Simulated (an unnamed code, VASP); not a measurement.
One calculation of SnPt3, two programs

File INCAR:

```
ALGO = Normal
EDIFF = 1E-8
ENCUT = 400
GGA = CA
GGA_COMPAT = F
ISIF = 2
ISMEAR = -1
LASPH = T
LCHARG = F
LEFG = T
LREAL = F
LWAVE = F
NBANDS = 30
NELM = 120
PREC = Accurate
SIGMA = 0.05
```

The input KPOINTS:

```
k-points
0
Gamma
  8 8 8
```

POSCAR

```
SnPt3
1.0
    3.9200000000      0.0000000000      0.0000000000
    0.0000000000      3.9200000000      0.0000000000
    0.0000000000      0.0000000000      4.0000000000
Sn Pt
1 3
Direct
    0.0000000000      0.0000000000      0.0000000000
    0.0000000000      0.5000000000      0.5000000000
    0.5000000000      0.0000000000      0.5000000000
    0.5000000000      0.5000000000      0.0000000000
```

Input for the unnamed code:

```yaml
crystal:
  lattice:
    - [3.92, 0.0, 0.0]
    - [0.0, 3.92, 0.0]
    - [0.0, 0.0, 4.0]
  atoms:
    - { symbol: Sn, position: [0.0, 0.0, 0.0] }
    - { symbol: Pt, position: [0.0, 0.5, 0.5] }
    - { symbol: Pt, position: [0.5, 0.0, 0.5] }
    - { symbol: Pt, position: [0.5, 0.5, 0.0] }
kpoints:
  mp_grid: { grid: [8, 8, 8] }
scf:
  occupations: { method: fermi_dirac, width: 0.05 }
hamiltonian:
  xc: lda
  pseudopotentials: { kind: all_electron, datasets: crystal }
output:
  forces: true
  stress: true
  eigenvalues: true
  efg: { contact_densities: true }
```

Change from the starting cell: equal xx and yy strain of -2 %, crystal datasets.

Alike in both runs: task electric field gradients; functional LDA; k mesh 8 × 8 × 8; occupations fermi-dirac, width 0.05 eV; no spin polarisation.

|  | VASP | unnamed code |
| --- | --- | --- |
| version | VASP 6.6.1 | unnamed code |
| potentials or method | VASP PAW LDA potentials, release 64 (Sn_d, Pt), cutoff 400 eV | all-electron PAW with datasets made for the crystal, scalar-relativistic |

|  | VASP | unnamed code | unnamed code less VASP |
| --- | --- | --- | --- |
| pressure (GPa) | 7.5 | 6.6 | -0.91 |
| traceless stress, the component that is largest in VASP (GPa) | -1.96 | -1.94 | +0.020 |
| size of Vzz on the site where it differs most (V/Å²) | 144.0 | 164.4 | +20.38 |

LDA's correlation is that of Perdew and Zunger in VASP and of Perdew and Wang (1992) in the unnamed code. The unnamed code ran all-electron here, and VASP with PAW potentials.

Neither program's run includes spin-orbit coupling.

Cost of the runs:

|  | unnamed code | VASP |
| --- | --- | --- |
| wall time | 31 s | not given |
| run on | 1 thread | 1 core |
| processor | Arm Neoverse V2 | Intel Xeon 8259CL |
| launch command | `dft run input.yaml --threads 1 --pin off --max-ram 4096MiB --backend cpu --events-out ev --progress --plain --runs-dir out` | `mpirun -np 1 vasp_std > vasp.out` |

Each run was timed once on a host shared with other jobs, which can slow it. A time includes anything else that the run computed. The unnamed code was a development build. These times show the scale of the cost.
